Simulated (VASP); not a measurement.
# OsClF in VASP: settings compared, part 2 of 2

VASP 6.6.1. Earlier steps stand in the parts before.

### Step 3. Single point, LDA

The input, INCAR:

```
SYSTEM = OsClF
  PREC = Accurate
  ENCUT = 520
  EDIFF = 1E-6
  ISMEAR = 0
  SIGMA = 0.01
  LREAL = .FALSE.
  LASPH = .TRUE.
  NELM = 100
  ALGO = Normal
  ISIF = 2
  LWAVE = .FALSE.
  LCHARG = .FALSE.
  LDIPOL = .TRUE.
  IDIPOL = 3
  DIPOL = 0.5 0.5 0.310
  GGA = CA
  NBANDS = 18
```

The input, KPOINTS:

```
Automatic mesh
0
G
  12 12 1
  0 0 0
```

The input, POSCAR:

```
OsClF
1.0
    3.4752908351      0.0000000000      0.0000000000
   -1.7376454175      3.0096901487      0.0000000000
    0.0000000000      0.0000000000     29.0149698496
Os F Cl
1 1 1
Direct
    0.0000000000      0.0000000000      0.3107374200
    0.3333333333      0.6666666667      0.3458190627
    0.6666666667      0.3333333333      0.2739976465
```

Potentials or basis: VASP PAW LDA potentials, release 64 (Os, F, Cl).

Started as:

```
> cat potpaw_LDA.64/Os/POTCAR potpaw_LDA.64/F/POTCAR potpaw_LDA.64/Cl/POTCAR > POTCAR
> mpirun -np 1 vasp_std > vasp.out
```

OUTCAR:

```text
SYSTEM = OsClF
   PREC = Accurate
   ENCUT = 520
   EDIFF = 1E-6
   ISMEAR = 0
   LREAL = .FALSE.
   LASPH = .TRUE.
   NELM = 100
   ISIF = 2
   GGA = CA

 ion  position               nearest neighbor table
   1  0.000  0.000  0.311-   2 2.25   2 2.25   2 2.25   3 2.27   3 2.27   3 2.27
   2  0.333  0.667  0.346-   1 2.25   1 2.25   1 2.25
   3  0.667  0.333  0.274-   1 2.27   1 2.27   1 2.27

  LATTYP: Found a hexagonal cell.
 ALAT       =     3.4752908351
 C/A-ratio  =     8.3489328595

  Lattice vectors:

 A1 = (   3.4752908351,   0.0000000000,   0.0000000000)
 A2 = (  -1.7376454175,   3.0096901487,   0.0000000000)
 A3 = (   0.0000000000,   0.0000000000,  29.0149698496)

Analysis of symmetry for initial positions (statically):
=====================================================================
 Subroutine PRICEL returns:
 Original cell was already a primitive cell.

 Routine SETGRP: Setting up the symmetry group for a
 hexagonal supercell.

 Subroutine GETGRP returns: Found  6 space group operations
 (whereof  6 operations were pure point group operations)
 out of a pool of 24 trial point group operations.

The static configuration has the point symmetry C_3v.

Analysis of symmetry for dynamics (positions and initial velocities):
=====================================================================
 Subroutine PRICEL returns:
 Original cell was already a primitive cell.

 Routine SETGRP: Setting up the symmetry group for a
 hexagonal supercell.

 Subroutine GETGRP returns: Found  6 space group operations
 (whereof  6 operations were pure point group operations)
 out of a pool of 24 trial point group operations.

The dynamic configuration has the point symmetry C_3v.

 Subroutine INISYM returns: Found  6 space group operations
 (whereof  6 operations are pure point group operations),
 and found     1 'primitive' translations

----------------------------------------------------------------------------------------

                                     Primitive cell

  volume of cell :     303.4835

  direct lattice vectors                    reciprocal lattice vectors
     3.475290835  0.000000000  0.000000000     0.287745702  0.166130058  0.000000000
    -1.737645418  3.009690149  0.000000000     0.000000000  0.332260117  0.000000000
     0.000000000  0.000000000 29.014969850     0.000000000  0.000000000  0.034464968

  length of vectors
     3.475290835  3.475290835 29.014969850     0.332260117  0.332260117  0.034464968

  position of ions in fractional coordinates (direct lattice)
     0.000000000  0.000000000  0.310737420
     0.333333333  0.666666667  0.345819063
     0.666666667  0.333333333  0.273997646

  ion indices of the primitive-cell ions
   primitive index   ion index
                 1           1
                 2           2
                 3           3

----------------------------------------------------------------------------------------

 KPOINTS: Automatic mesh

Automatic generation of k-mesh.
[... 23 lines left out ...]
  0.000000  0.000000  0.000000      1.000000
  0.083333 -0.000000  0.000000      6.000000
  0.166667  0.000000  0.000000      6.000000
  0.250000  0.000000  0.000000      6.000000
  0.333333  0.000000  0.000000      6.000000
  0.416667 -0.000000  0.000000      6.000000
[... 11 lines left out ...]
  0.333333  0.250000  0.000000     12.000000
  0.333333  0.333333  0.000000      2.000000
   k-points           NKPTS =     19   k-points in BZ     NKDIM =     19   number of bands    NBANDS=     18
   number of dos      NEDOS =    301   number of ions     NIONS =      3
   total plane-waves  NPLWV = 169344
   dimension x,y,z NGX =    28 NGY =   28 NGZ =  216
   dimension x,y,z NGXF=    56 NGYF=   56 NGZF=  432
   ions per type =               1   1   1
   NGX,Y,Z   is equivalent  to a cutoff of  13.39, 13.39, 12.38 a.u.
   NGXF,Y,Z  is equivalent  to a cutoff of  26.79, 26.79, 24.75 a.u.
 SYSTEM =  OsClF
   PREC   = accura    normal or accurate (medium, high low for compatibility)
   ISTART =      0    job   : 0-new  1-cont  2-samecut
   ICHARG =      2    charge: 1-file 2-atom 10-const
   ISPIN  =      1    spin polarized calculation?
   LNONCOLLINEAR =      F non collinear calculations
   LSORBIT =      F    spin-orbit coupling
   LASPH  =      T    aspherical Exc in radial PAW
   ENCUT  =  520.0 eV  38.22 Ry    6.18 a.u.   6.46  6.46 53.95*2*pi/ulx,y,z
   NELM   =    100;   NELMIN=  2; NELMDL= -5     # of ELM steps
   EDIFF  = 0.1E-05   stopping-criterion for ELM
   LREAL  =      F    real-space projection
   EDIFFG = 0.1E-04   stopping-criterion for IOM
   NSW    =      0    number of steps for IOM
   IBRION =     -1    ionic relax: 0-MD 1-quasi-New 2-CG
   NFREE  =      0    steps in history (QN), initial steepest desc. (CG)
   ISIF   =      2    stress and relaxation
   ISYM   =      2    0-nonsym 1-usesym 2-fastsym
   POTIM  = 0.5000    time-step for ionic-motion
   TEBEG  =    0.0;   TEEND  =   0.0 temperature during run
   PSTRESS=    0.0 pullay stress
   NELECT =      22.0000    total number of electrons
   NUPDOWN=      -1.0000    fix difference up-down
   EMIN   =  10.00;   EMAX   =-10.00  energy-range for DOS
   EFERMI =   0.00;   METHOD = LEGACY
   ISMEAR =     0;   SIGMA  =   0.01  broadening in eV -4-tet -1-fermi 0-gaus
   EFERMI_NEDOS =   21; number of points for ismear=-14 and -15
   IALGO  =     38    algorithm
   IMIX   =      4    mixing-type and parameters
     AMIX     =   0.40;   BMIX     =  1.00
     AMIX_MAG =   1.60;   BMIX_MAG =  1.00
  volume/ion in A,a.u.               =     101.16       682.67
  Fermi-wavevector in a.u.,A,eV,Ry     =   0.682607  1.289940  6.339665  0.465952
  Thomas-Fermi vector in A             =   1.761730
   LORBIT       =      0    0 simple, 1 ext, 2 COOP (PROOUT), +10 PAW based schemes
   GGA     = CA    functional components
   LHFCALC =     F    Hartree Fock is set to
   AEXX    =    0.0000 exact exchange contribution
   IVDW    =     0    specifies the selected vdW correction
   LEPSILON=     F    determine dielectric tensor
   LRPA    =     F    only Hartree local field effects (RPA)
 non-spin polarized calculation
 Gauss-broadening in eV      SIGMA  =   0.01
  energy-cutoff  :      520.00
  volume of cell :      303.48
 maximum number of plane-waves:      8243
 NGX is ok and might be reduce to    28
   NGX = 13   NGY = 13   NGZ =107

 dipolmoment           0.000000      0.000000     -0.000000 electrons x Angstroem

 number of electron      22.0000006 magnetization

 dipolmoment           0.000000      0.000000      0.081169 electrons x Angstroem

 Free energy of the ion-electron system (eV)
  ---------------------------------------------------
  ext. energy  EPLUGINS =         0.00000000
  ---------------------------------------------------
  free energy    TOTEN  =       -17.48047617 eV

  energy without entropy =      -17.48047617  energy(sigma->0) =      -17.48047617

 E-fermi :  -3.5588     XC(G=0):  -2.0507

 val. band max:       -3.6061014289   @ k =   0.0833   0.0833   0.0000
 cond. band min:      -2.3484734424   @ k =   0.2500   0.1667   0.0000
 fundamental gap:      1.2576279866
 Fermi energy:        -3.5588445719

 k-point     1 :       0.0000    0.0000    0.0000
  band No.  band energies     occupation
      1     -27.5461      2.00000
      2     -21.8420      2.00000
      3     -11.2974      2.00000
      4     -11.2974      2.00000
      5     -11.1445      2.00000
      6      -8.6778      2.00000
[... 376 lines left out ...]
      5     -10.6158      2.00000
      6      -9.3610      2.00000
[... 10 lines left out ...]
     17       4.9056      0.00000
     18       5.8546      0.00000

------------------------ aborting loop because EDIFF is reached ----------------------------------------

 vacuum level on the upper side and lower side of the slab       (xc-potential included)         0.682        -0.696

  FORCE on cell =-STRESS in cart. coord.  units (eV):
  Direction    XX          YY          ZZ          XY          YZ          ZX
  --------------------------------------------------------------------------------------
  -------------------------------------------------------------------------------------
  Total       -2.0504826     -2.0504826     -1.1345204     -0.0000000      0.0000000     -0.0000000
  in kB      -10.8250925    -10.8250925     -5.9894621     -0.0000000      0.0000000     -0.0000000
  external PRESSURE =      -9.2132157 kB  Pullay stress =       0.0000000 kB

 VOLUME and BASIS-vectors are now :
 -----------------------------------------------------------------------------
  energy-cutoff  :      520.00
  volume of cell :      303.48
      direct lattice vectors                 reciprocal lattice vectors
     3.475290835  0.000000000  0.000000000     0.287745702  0.166130058  0.000000000
    -1.737645418  3.009690149  0.000000000     0.000000000  0.332260117  0.000000000
     0.000000000  0.000000000 29.014969850     0.000000000  0.000000000  0.034464968

 POSITION                                       TOTAL-FORCE (eV/Angst)
 -----------------------------------------------------------------------------------
      0.00000      0.00000      9.01604         0.000000      0.000000     -0.477601
     -0.00000      2.00646     10.03393        -0.000000      0.000000     -0.264738
      1.73765      1.00323      7.95003        -0.000000     -0.000000      0.742339
 -----------------------------------------------------------------------------------
    total drift:                                0.000001     -0.000000      0.000926

  FREE ENERGIE OF THE ION-ELECTRON SYSTEM (eV)
  ---------------------------------------------------
  free  energy   TOTEN  =       -17.4804761729 eV

  energy  without entropy=      -17.4804761729  energy(sigma->0) =      -17.48047617

 vacuum level on the upper side and lower side of the slab         2.224         0.821
```

OSZICAR:

```text
N       E                     dE             d eps       ncg     rms          rms(c)
DAV:   1     0.198138609002E+03    0.19814E+03   -0.75022E+03   716   0.870E+02
DAV:   2     0.943400004425E+01   -0.18870E+03   -0.17801E+03  1138   0.205E+02
DAV:   3    -0.179862540916E+02   -0.27420E+02   -0.27077E+02   894   0.946E+01
[... 16 lines left out ...]
DAV:  20    -0.174804688861E+02   -0.72013E-05   -0.14429E-07   704   0.201E-03    0.243E-03
DAV:  21    -0.174804721234E+02   -0.32373E-05   -0.17011E-07   654   0.150E-03    0.690E-04
DAV:  22    -0.174804735883E+02   -0.14649E-05   -0.16550E-08   708   0.787E-04    0.774E-04
DAV:  23    -0.174804758583E+02   -0.22700E-05   -0.55671E-08   612   0.801E-04    0.771E-04
DAV:  24    -0.174804761729E+02   -0.31457E-06   -0.44346E-09   696   0.402E-04
   1 F= -.17480476E+02 E0= -.17480476E+02  d E =-.470447E-13
```

Run time: 3.9 min. Hardware: 1 thread of Intel Xeon 8259CL, shared host; peak memory 0.39 GiB.

Results:

```yaml
Free_energy: -17.4805 eV
Largest_force: 0.742 eV/Å
Band_gap_on_the_k_mesh: 1.26 eV (least direct gap 1.61 eV)
```

Forces in eV/Å, atoms in the order of the input:
```
Os   0.000  0.000 -0.478
F    0.000  0.000 -0.265
Cl   0.000  0.000  0.742
```

Levels at points of the mesh, in eV from the valence-band top:
| k point | band 7 | band 8 | band 9 | band 10 | band 11 | band 12 | band 13 | band 14 | band 15 | band 16 |
| --- | --- | --- | --- | --- | --- | --- | --- | --- | --- | --- |
| (0.00, 0.00, 0.00) | -5.07 | -4.94 | -1.37 | -1.37 | -0.07 | 2.41 | 2.41 | 2.61 | 4.16 | 4.59 |
| (0.50, 0.00, 0.00) | -5.83 | -5.16 | -1.17 | -0.48 | -0.38 | 1.31 | 2.22 | 4.79 | 6.07 | 7.66 |

Caveat: spin-orbit coupling is left out, which moves the levels of the heavy elements.

### Step 4. Single point, PBE

This run uses another cell than the first one.

The input, INCAR:

```
PREC = Accurate
ENCUT = 520
EDIFF = 1E-6
ISMEAR = -1
SIGMA = 0.02
LREAL = False
LASPH = True
NELM = 60
ALGO = Normal
ISIF = 2
LWAVE = False
LCHARG = True
LDIPOL = True
IDIPOL = 3
DIPOL = 0.5 0.5 0.310
GGA = PE
LELF = True
LVHAR = True
LVACPOTAV = True
NBANDS = 18
```

The input, KPOINTS:

```
regular mesh
0
Gamma
  12 12 1
```

The input, POSCAR:

```
OsClF
1.0
    3.4898992058      0.0000000000      0.0000000000
   -1.7449496029      3.0223413688      0.0000000000
    0.0000000000      0.0000000000     29.0149698496
Os F Cl
1 1 1
Direct
    0.0000000000      0.0000000000      0.3101184018
    0.3333333333      0.6666666667      0.3466601447
    0.6666666667      0.3333333333      0.2737755827
```

Potentials or basis: VASP PAW PBE potentials, release 64 (Os, F, Cl).

Started as:

```
> cat potpaw_PBE.64/Os/POTCAR potpaw_PBE.64/F/POTCAR potpaw_PBE.64/Cl/POTCAR > POTCAR
> mpirun -np 1 vasp_std > vasp.out
```

It took 4.7 min on 1 thread of Intel Xeon 8259CL, shared host; peak memory 0.49 GiB.

It converged, with:

```yaml
Free_energy: -15.1685 eV
Largest_force: 0.157 eV/Å
Band_gap_on_the_k_mesh: 1.34 eV (least direct gap 1.70 eV)
```

Forces in eV/Å, atoms in the order of the input:
```
Os   0.000  0.000  0.129
F    0.000  0.000  0.028
Cl   0.000  0.000 -0.157
```

Levels at points of the mesh, in eV from the valence-band top:
| k point | band 8 | band 9 | band 10 | band 11 | band 12 | band 13 | band 14 | band 15 |
| --- | --- | --- | --- | --- | --- | --- | --- | --- |
| (0.00, 0.00, 0.00) | -4.81 | -1.33 | -1.33 | -0.06 | 2.45 | 2.45 | 2.65 | 4.02 |
| (0.50, 0.00, 0.00) | -5.05 | -1.14 | -0.47 | -0.39 | 1.34 | 2.26 | 4.86 | 6.17 |

Caveat: spin-orbit coupling is left out, which moves the levels of the heavy elements.

### Step 5. Single point, r2SCAN

The input, POSCAR:

```
OsClF
1.0
    3.4752908351      0.0000000000      0.0000000000
   -1.7376454175      3.0096901487      0.0000000000
    0.0000000000      0.0000000000     29.0149698496
Os F Cl
1 1 1
Direct
    0.0000000000      0.0000000000      0.3107374200
    0.3333333333      0.6666666667      0.3458190627
    0.6666666667      0.3333333333      0.2739976465
```

The input, INCAR.step1:

```
SYSTEM = OsClF
PREC = Accurate
ENCUT = 520
ISMEAR = -1
SIGMA = 0.02
LREAL = .False.
LASPH = .True.
NELM = 60
LDIPOL = .True.
IDIPOL = 3
DIPOL = 0.5 0.5 0.310
NBANDS = 18
GGA = PE
ALGO = Normal
EDIFF = 1E-4
LWAVE = .True.
LCHARG = .False.
```

The input, INCAR.step2:

```
SYSTEM = OsClF
PREC = Accurate
ENCUT = 520
EDIFF = 1E-7
ISMEAR = -1
SIGMA = 0.02
LREAL = .False.
LASPH = .True.
NELM = 60
ALGO = Normal
ISIF = 2
LWAVE = .False.
LCHARG = .False.
LDIPOL = .True.
IDIPOL = 3
DIPOL = 0.5 0.5 0.310
METAGGA = R2SCAN
LMIXTAU = .True.
NBANDS = 18
ISTART = 1
```

The input, KPOINTS:

```
regular mesh
0
Gamma
  12 12 1
  0 0 0
```

Started as:

```
> cat potpaw_PBE.64/Os/POTCAR potpaw_PBE.64/F/POTCAR potpaw_PBE.64/Cl/POTCAR > POTCAR
> cp INCAR.step1 INCAR
> mpirun -np 1 vasp_std > vasp.out
> cp INCAR.step2 INCAR
> mpirun -np 1 vasp_std > vasp.out
```

Wall time 16 min (1 thread of Intel Xeon 8259CL, shared host); peak memory 0.53 GiB.

The run converged. Its results:

```yaml
Free_energy: -62.9890 eV
Largest_force: 0.196 eV/Å
Band_gap_on_the_k_mesh: 1.84 eV (least direct gap 2.13 eV)
```

Forces in eV/Å, atoms in the order of the input:
```
Os   0.000  0.000  0.129
F    0.000  0.000  0.066
Cl   0.000  0.000 -0.196
```

Levels at points of the mesh, in eV from the valence-band top:
| k point | band 9 | band 10 | band 11 | band 12 | band 13 | band 14 |
| --- | --- | --- | --- | --- | --- | --- |
| (0.00, 0.00, 0.00) | -1.36 | -1.36 | -0.04 | 2.92 | 2.92 | 3.24 |
| (0.50, 0.00, 0.00) | -1.15 | -0.51 | -0.42 | 1.91 | 2.76 | 5.42 |

Caveat: the PAW data sets were made with another functional, which shifts forces and pressure a little; spin-orbit coupling is left out, which moves the levels of the heavy elements.

### Step 6. Single point, r2SCAN

POSCAR is that of step 5.

The input, INCAR.step1:

```
SYSTEM = OsClF
ALGO     = Normal         ! electronic algorithm
DIPOL    = 0.5 0.5 0.310
EDIFF    = 1E-4           ! SCF threshold, eV
ENCUT    = 520            ! plane-wave cutoff, eV
GGA      = PE             ! functional
IDIPOL   = 3            
ISMEAR   = 0              ! smearing method
LASPH    = .True.         ! aspherical terms in the spheres
LCHARG   = .False.        ! write CHGCAR
LDIPOL   = .True.       
LREAL    = .False.        ! projectors in reciprocal space
LWAVE    = .True.         ! write WAVECAR
NBANDS   = 18             ! bands
NELM     = 80             ! most SCF steps
PREC     = Accurate       ! precision mode
SIGMA    = 0.01           ! smearing width, eV
```

The input, INCAR.step2:

```
SYSTEM = OsClF
ALGO     = Normal         ! electronic algorithm
DIPOL    = 0.5 0.5 0.310
EDIFF    = 1E-7           ! SCF threshold, eV
ENCUT    = 520            ! plane-wave cutoff, eV
IDIPOL   = 3            
ISIF     = 2              ! what is computed and relaxed
ISMEAR   = 0              ! smearing method
ISTART   = 1            
LASPH    = .True.         ! aspherical terms in the spheres
LCHARG   = .False.        ! write CHGCAR
LDIPOL   = .True.       
LMIXTAU  = .True.       
LREAL    = .False.        ! projectors in reciprocal space
LWAVE    = .False.        ! write WAVECAR
METAGGA  = R2SCAN         ! meta-GGA
NBANDS   = 18             ! bands
NELM     = 80             ! most SCF steps
PREC     = Accurate       ! precision mode
SIGMA    = 0.01           ! smearing width, eV
```

The input, KPOINTS:

```
k-points
0
Gamma
  12 12 1
  0 0 0
```

Potentials or basis: VASP PAW PBE potentials, release 64 (Os, F, Cl).

Started as:

```
> cat potpaw_PBE.64/Os/POTCAR potpaw_PBE.64/F/POTCAR potpaw_PBE.64/Cl/POTCAR > POTCAR
> cp INCAR.step1 INCAR
> mpirun -np 1 vasp_std > vasp.out
> cp INCAR.step2 INCAR
> mpirun -np 1 vasp_std > vasp.out
```

It took 16 min on 1 thread of Intel Xeon 8259CL, shared host; peak memory 0.53 GiB.

The run converged. Its results:

```
Free energy            : -62.9890 eV
Largest force          : 0.196 eV/Å
Band gap on the k mesh : 1.84 eV (least direct gap 2.13 eV)
```

Forces in eV/Å, atoms in the order of the input:
```
Os   0.000  0.000  0.129
F    0.000  0.000  0.066
Cl   0.000  0.000 -0.196
```

Levels at points of the mesh, in eV from the valence-band top:
```csv
k point,band 7,band 8,band 9,band 10,band 11,band 12,band 13,band 14,band 15,band 16
"(0.00, 0.00, 0.00)",-5.21,-5.11,-1.36,-1.36,-0.04,2.92,2.92,3.24,4.48,4.83
"(0.50, 0.00, 0.00)",-5.96,-5.33,-1.15,-0.51,-0.42,1.91,2.76,5.42,6.79,8.26
```

Caveat: the PAW data sets were made with another functional, which shifts forces and pressure a little; spin-orbit coupling is left out, which moves the levels of the heavy elements.

### Step 7. Overview

| level | potentials or basis | cell | smearing | gap on the mesh (eV) | largest force (eV/Å) |
| --- | --- | --- | --- | --- | --- |
| PBE | VASP PAW PBE potentials, release 64 (Os, F, Cl) | a = 3.475, b = 3.475, c = 29.015 Å, angles 90.0, 90.0, 120.0°, 3 atoms, atomic positions A | fermi-dirac 0.02 eV | 1.40 | 0.37 |
| LDA | VASP PAW LDA potentials, release 64 (Os, F, Cl) | a = 3.475, b = 3.475, c = 29.015 Å, angles 90.0, 90.0, 120.0°, 3 atoms, atomic positions A | gaussian 0.01 eV | 1.26 | 0.74 |
| PBE | VASP PAW PBE potentials, release 64 (Os, F, Cl) | a = 3.490, b = 3.490, c = 29.015 Å, angles 90.0, 90.0, 120.0°, 3 atoms, atomic positions B | fermi-dirac 0.02 eV | 1.34 | 0.16 |
| r2SCAN | VASP PAW PBE potentials, release 64 (Os, F, Cl) | a = 3.475, b = 3.475, c = 29.015 Å, angles 90.0, 90.0, 120.0°, 3 atoms, atomic positions A | fermi-dirac 0.02 eV | 1.84 | 0.20 |
| r2SCAN | VASP PAW PBE potentials, release 64 (Os, F, Cl) | a = 3.475, b = 3.475, c = 29.015 Å, angles 90.0, 90.0, 120.0°, 3 atoms, atomic positions A | gaussian 0.01 eV | 1.84 | 0.20 |

Alike in all rows: task single point; no spin polarisation; k mesh 12 × 12 × 1; cutoff (eV) 520.

Caveats: spin-orbit coupling is left out, which moves the levels of the heavy elements; the PAW data sets were made with another functional, which shifts forces and pressure a little (at least some runs).

Absolute energies hang on the potentials; compare differences alone.
